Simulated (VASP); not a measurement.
# GeAu2 (Fd-3m) in VASP: a series of runs

Runs on GeAu2. Level: PBE. Tasks: relaxation of cell and atoms, single point.

All numbers are computed with VASP 6.6.1; they aren't measurements. Logs are shortened: lines on timing, memory, paths and dates and some standing lists are left out, and cuts for length are marked.

## (1) The cell of the first run

Symmetry: Fd-3m, No. 227, cubic system. Conventional cell: a = 7.608 Å, b = 7.608 Å, c = 7.608 Å, α = 90.00°, β = 90.00°, γ = 90.00°. Ge (site symmetry -43m) has 12 Au at 3.15 Å and 4 Ge at 3.29 Å within 4.2 Å. Within 3.5 Å of Au (site symmetry -3m) lie 6 Au at 2.69 Å and 6 Ge at 3.15 Å.

## (2) Relaxation of cell and atoms, PBE

Input file INCAR:

```
ALGO     = Normal         # electronic algorithm
EDIFF    = 1E-6           # SCF threshold, eV
EDIFFG   = -0.04          # ionic threshold
ENCUT    = 600            # plane-wave cutoff, eV
GGA      = PE             # functional
IBRION   = 2              # ionic algorithm
ISIF     = 3              # what is computed and relaxed
ISMEAR   = 0              # smearing method
LASPH    = True           # aspherical terms in the spheres
LCHARG   = False          # write CHGCAR
LREAL    = False          # projectors in reciprocal space
LWAVE    = False          # write WAVECAR
NELM     = 100            # most SCF steps
NSW      = 90             # ionic steps
PREC     = Accurate       # precision mode
SIGMA    = 0.1            # smearing width, eV
```

Input file KPOINTS:

```
k-points
0
Gamma
  4 4 4
```

Input file POSCAR:

```
GeAu2
1.0
    0.0000000000      3.8040797025      3.8040797025
    3.8040797025      0.0000000000      3.8040797025
    3.8040797025      3.8040797025      0.0000000000
Ge Au
2 4
Direct
    0.0000000000      0.0000000000      0.0000000000
    0.2500000000      0.2500000000      0.2500000000
    0.6250000000      0.6250000000      0.6250000000
    0.1250000000      0.6250000000      0.6250000000
    0.6250000000      0.6250000000      0.1250000000
    0.6250000000      0.1250000000      0.6250000000
```

Potentials or basis: VASP PAW PBE potentials, release 64 (Ge_d, Au).

Started as:

```console
$ cat potpaw_PBE.64/Ge_d/POTCAR potpaw_PBE.64/Au/POTCAR > POTCAR
$ mpirun -np 1 vasp_std > vasp.out
```

OUTCAR:

```text
EDIFF = 1E-6
   EDIFFG = -0.04
   ENCUT = 600
   GGA = PE
   IBRION = 2
   ISIF = 3
   ISMEAR = 0
   LASPH = True
   LREAL = False
   NELM = 100
   NSW = 90
   PREC = Accurate

 ion  position               nearest neighbor table
   1  0.000  0.000  0.000-   4 3.15   6 3.15   6 3.15   3 3.15   4 3.15   5 3.15   3 3.15   4 3.15
                             6 3.15   3 3.15   5 3.15   5 3.15
   2  0.250  0.250  0.250-   4 3.15   6 3.15   5 3.15   3 3.15   4 3.15   6 3.15   3 3.15   4 3.15
                             5 3.15   3 3.15   5 3.15   6 3.15
   3  0.625  0.625  0.625-   4 2.69   5 2.69   6 2.69   5 2.69   6 2.69   4 2.69   1 3.15   2 3.15
                             1 3.15   2 3.15   1 3.15   2 3.15
   4  0.125  0.625  0.625-   3 2.69   5 2.69   6 2.69   3 2.69   5 2.69   6 2.69   1 3.15   2 3.15
                             2 3.15   1 3.15   2 3.15   1 3.15
   5  0.625  0.625  0.125-   3 2.69   3 2.69   4 2.69   6 2.69   6 2.69   4 2.69   1 3.15   2 3.15
                             1 3.15   2 3.15   1 3.15   2 3.15
   6  0.625  0.125  0.625-   3 2.69   5 2.69   3 2.69   4 2.69   5 2.69   4 2.69   1 3.15   2 3.15
                             1 3.15   2 3.15   1 3.15   2 3.15

  LATTYP: Found a face centered cubic cell.
 ALAT       =     7.6081594050

  Lattice vectors:

 A1 = (   0.0000000000,   3.8040797025,   3.8040797025)
 A2 = (   3.8040797025,   0.0000000000,   3.8040797025)
 A3 = (   3.8040797025,   3.8040797025,   0.0000000000)

Analysis of symmetry for initial positions (statically):
=====================================================================
 Subroutine PRICEL returns:
 Original cell was already a primitive cell.

 Routine SETGRP: Setting up the symmetry group for a
 face centered cubic supercell.

 Subroutine GETGRP returns: Found 48 space group operations
 (whereof 24 operations were pure point group operations)
 out of a pool of 48 trial point group operations.

The static configuration has the point symmetry T_d .
 The point group associated with its full space group is O_h .

Analysis of symmetry for dynamics (positions and initial velocities):
=====================================================================
 Subroutine PRICEL returns:
 Original cell was already a primitive cell.

 Routine SETGRP: Setting up the symmetry group for a
 face centered cubic supercell.

 Subroutine GETGRP returns: Found 48 space group operations
 (whereof 24 operations were pure point group operations)
 out of a pool of 48 trial point group operations.

The dynamic configuration has the point symmetry T_d .
 The point group associated with its full space group is O_h .

 Subroutine INISYM returns: Found 48 space group operations
 (whereof 24 operations are pure point group operations),
 and found     1 'primitive' translations

----------------------------------------------------------------------------------------

                                     Primitive cell

  volume of cell :     110.0978

  direct lattice vectors                    reciprocal lattice vectors
     0.000000000  3.804079703  3.804079703    -0.131437835  0.131437835  0.131437835
     3.804079703  0.000000000  3.804079703     0.131437835 -0.131437835  0.131437835
     3.804079703  3.804079703  0.000000000     0.131437835  0.131437835 -0.131437835

  length of vectors
     5.379781108  5.379781108  5.379781108     0.227657008  0.227657008  0.227657008

  position of ions in fractional coordinates (direct lattice)
     0.000000000  0.000000000  0.000000000
     0.250000000  0.250000000  0.250000000
     0.625000000  0.625000000  0.625000000
     0.125000000  0.625000000  0.625000000
     0.625000000  0.625000000  0.125000000
     0.625000000  0.125000000  0.625000000

  ion indices of the primitive-cell ions
   primitive index   ion index
                 1           1
                 2           2
                 3           3
                 4           4
                 5           5
                 6           6

----------------------------------------------------------------------------------------

 KPOINTS: k-points

Automatic generation of k-mesh.
 Grid dimensions read from file:
 generate k-points for:    4    4    4

 Generating k-lattice:

  Cartesian coordinates                     Fractional coordinates (reciprocal lattice)
    -0.032859459  0.032859459  0.032859459     0.250000000  0.000000000  0.000000000
     0.032859459 -0.032859459  0.032859459     0.000000000  0.250000000  0.000000000
     0.032859459  0.032859459 -0.032859459     0.000000000  0.000000000  0.250000000

  Length of vectors
     0.056914252  0.056914252  0.056914252

  Shift w.r.t. Gamma in fractional coordinates (k-lattice)
     0.000000000  0.000000000  0.000000000

 Subroutine IBZKPT returns following result:
 ===========================================

 Found      8 irreducible k-points:

 Following reciprocal coordinates:
            Coordinates               Weight
  0.000000  0.000000  0.000000      1.000000
  0.250000  0.000000  0.000000      8.000000
  0.500000  0.000000  0.000000      4.000000
  0.250000  0.250000  0.000000      6.000000
  0.500000  0.250000  0.000000     24.000000
 -0.250000  0.250000  0.000000     12.000000
  0.500000  0.500000  0.000000      3.000000
 -0.250000  0.500000  0.250000      6.000000
   k-points           NKPTS =      8   k-points in BZ     NKDIM =      8   number of bands    NBANDS=     43
   number of dos      NEDOS =    301   number of ions     NIONS =      6
   total plane-waves  NPLWV = 110592
   dimension x,y,z NGX =    48 NGY =   48 NGZ =   48
   dimension x,y,z NGXF=    96 NGYF=   96 NGZF=   96
   ions per type =               2   4
   NGX,Y,Z   is equivalent  to a cutoff of  14.83, 14.83, 14.83 a.u.
   NGXF,Y,Z  is equivalent  to a cutoff of  29.67, 29.67, 29.67 a.u.
 SYSTEM =  unknown system
   PREC   = accura    normal or accurate (medium, high low for compatibility)
   ISTART =      0    job   : 0-new  1-cont  2-samecut
   ICHARG =      2    charge: 1-file 2-atom 10-const
   ISPIN  =      1    spin polarized calculation?
   LNONCOLLINEAR =      F non collinear calculations
   LSORBIT =      F    spin-orbit coupling
   LASPH  =      T    aspherical Exc in radial PAW
   ENCUT  =  600.0 eV  44.10 Ry    6.64 a.u.  10.74 10.74 10.74*2*pi/ulx,y,z
   NELM   =    100;   NELMIN=  2; NELMDL= -5     # of ELM steps
   EDIFF  = 0.1E-05   stopping-criterion for ELM
   LREAL  =      F    real-space projection
   EDIFFG = -.4E-01   stopping-criterion for IOM
   NSW    =     90    number of steps for IOM
   IBRION =      2    ionic relax: 0-MD 1-quasi-New 2-CG
   NFREE  =      1    steps in history (QN), initial steepest desc. (CG)
   ISIF   =      3    stress and relaxation
   ISYM   =      2    0-nonsym 1-usesym 2-fastsym
   POTIM  = 0.5000    time-step for ionic-motion
   TEBEG  =    0.0;   TEEND  =   0.0 temperature during run
   PSTRESS=    0.0 pullay stress
   NELECT =      72.0000    total number of electrons
   NUPDOWN=      -1.0000    fix difference up-down
   EMIN   =  10.00;   EMAX   =-10.00  energy-range for DOS
   EFERMI =   0.00;   METHOD = LEGACY
   ISMEAR =     0;   SIGMA  =   0.10  broadening in eV -4-tet -1-fermi 0-gaus
   EFERMI_NEDOS =   21; number of points for ismear=-14 and -15
   IALGO  =     38    algorithm
   IMIX   =      4    mixing-type and parameters
     AMIX     =   0.40;   BMIX     =  1.00
     AMIX_MAG =   1.60;   BMIX_MAG =  1.00
  volume/ion in A,a.u.               =      18.35       123.83
  Fermi-wavevector in a.u.,A,eV,Ry     =   1.420996  2.685292 27.473270  2.019228
  Thomas-Fermi vector in A             =   2.541852
   LORBIT       =      0    0 simple, 1 ext, 2 COOP (PROOUT), +10 PAW based schemes
   GGA     = PE    functional components
   LHFCALC =     F    Hartree Fock is set to
   AEXX    =    0.0000 exact exchange contribution
   IVDW    =     0    specifies the selected vdW correction
   LEPSILON=     F    determine dielectric tensor
   LRPA    =     F    only Hartree local field effects (RPA)
 conjugate gradient relaxation of ions
 non-spin polarized calculation
 Gauss-broadening in eV      SIGMA  =   0.10
  energy-cutoff  :      600.00
  volume of cell :      110.10
 maximum number of plane-waves:      3708
 NGX is ok and might be reduce to    48

--------------------------------------- Ionic step        1  -------------------------------------------

 number of electron      71.9999996 magnetization

 Free energy of the ion-electron system (eV)
  ---------------------------------------------------
  ext. energy  EPLUGINS =         0.00000000
  ---------------------------------------------------
  free energy    TOTEN  =       -20.29307502 eV

  energy without entropy =      -20.29153985  energy(sigma->0) =      -20.29230744

------------------------ aborting loop because EDIFF is reached ----------------------------------------

  FORCE on cell =-STRESS in cart. coord.  units (eV):
  Direction    XX          YY          ZZ          XY          YZ          ZX
  --------------------------------------------------------------------------------------
  -------------------------------------------------------------------------------------
  Total        8.0815489      8.0815489      8.0815489      0.0000000      0.0000000      0.0000000
  in kB      117.6051580    117.6051580    117.6051580      0.0000000      0.0000000      0.0000000
  external PRESSURE =     117.6051580 kB  Pullay stress =       0.0000000 kB
[... 65 lines left out ...]
  energy  without entropy=      -20.2924269019  energy(sigma->0) =      -20.30186117

--------------------------------------- Ionic step        3  -------------------------------------------

 number of electron      72.0000006 magnetization

 Free energy of the ion-electron system (eV)
  ---------------------------------------------------
  ext. energy  EPLUGINS =         0.00000000
  ---------------------------------------------------
  free energy    TOTEN  =       -20.63697193 eV

  energy without entropy =      -20.63328926  energy(sigma->0) =      -20.63513059

 E-fermi :   6.7275     XC(G=0): -11.4487

 val. band max:        6.5749713229   @ k =  -0.2500   0.5000   0.2500
 cond. band min:       6.8617768584   @ k =  -0.2500   0.2500   0.0000
 fundamental gap:      0.2868055355
 Fermi energy:         6.7275159075

 k-point     1 :       0.0000    0.0000    0.0000
  band No.  band energies     occupation
      1     -17.9840      2.00000
      2     -17.9840      2.00000
      3     -17.9840      2.00000
      4     -17.9808      2.00000
      5     -17.9808      2.00000
      6     -17.9705      2.00000
[... 390 lines left out ...]
  FREE ENERGIE OF THE ION-ELECTRON SYSTEM (eV)
  ---------------------------------------------------
  free  energy   TOTEN  =       -20.6369719310 eV

  energy  without entropy=      -20.6332892588  energy(sigma->0) =      -20.63513059

 reached required accuracy - stopping structural energy minimisation
```

Run time: 1.7 min. Hardware: 1 thread of AMD EPYC 9R45 (Zen 5), shared host; peak memory 0.32 GiB.

What came out:

| Item | Value |
| --- | --- |
| Free energy | -20.6370 eV |
| Relaxed volume | 20.11 Å³/atom |
| Relaxed cell | a = 5.546 Å, b = 5.546 Å, c = 5.546 Å, α = 60.00°, β = 60.00°, γ = 60.00° |
| Space group after relaxing (to 0.1 Å) | Fd-3m (No. 227) |
| Energy gained by relaxing | 57.3 meV/atom |
| Ionic steps | 3 |
| Pressure after relaxing | -0.2 GPa |
| Band gap on the k mesh | 0.29 eV |

The path:
```tsv
step	energy change (eV)	largest force (eV/Å)	pressure (GPa)	volume (Å³)
1	0.0000	0.0000	11.76	110.10
2	-0.0182	0.0000	-7.42	132.98
3	-0.3439	0.0000	-0.15	120.64
```

Final structure:
```
Ge Au
1.0
     0.00000    3.92182    3.92182
     3.92182    0.00000    3.92182
     3.92182    3.92182    0.00000
Ge Au
2 4
Direct
  0.00000 0.00000 0.00000
  0.25000 0.25000 0.25000
  0.62500 0.62500 0.62500
  0.12500 0.62500 0.62500
  0.62500 0.62500 0.12500
  0.62500 0.12500 0.62500
```

Caveat: spin-orbit coupling is left out, which moves the levels of the heavy elements. A k mesh can miss the band edges.

(Continued in part 2 of 2.)
